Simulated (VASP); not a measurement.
Crystal: SiS2.

```
CELL_PARAMETERS angstrom
3.28114 0.00000 0.00000
-1.64057 2.84155 0.00000
0.00000 0.00000 5.89254
ATOMIC_POSITIONS crystal
Si 0.00000 0.00000 0.00000
S 0.33333 0.66667 0.22289
S 0.66667 0.33333 0.77711
```

Program: VASP 6.6.1. Alike in all runs: task single point; potentials or basis VASP PAW PBE potentials, release 64 (Si, S); no spin polarisation; cell as given; k mesh 6 × 6 × 2; smearing gaussian 0.01 eV.

Q: Order these runs on this cell by their pressure, lowest first.
A. level HSE06; cutoff (eV) 400; grid for exact exchange (PRECFOCK) Normal; screening parameter 0.2079 1/Å
B. level PBE; cutoff (eV) 500
C. level r2SCAN; cutoff (eV) 550

A: A (-1.1 GPa), C (0.6 GPa), B (2.3 GPa).

Caveats: all runs use coarse meshes; this functional lacks dispersion, which binds the layers, so the pressure and a relaxed spacing across them are unreliable (some runs); the PAW data sets were made with another functional, which shifts forces and pressure a little (some runs).

Wall times with 3 atoms in the input: PBE single point, 9.4 s; r2SCAN single point, 62 s; HSE06 single point, 8.4 min. They ran on one MPI rank of Intel Xeon Platinum 8259CL (Skylake/Cascade Lake). This isn't a like-for-like benchmark. The hosts were shared with other jobs, which can slow a run.
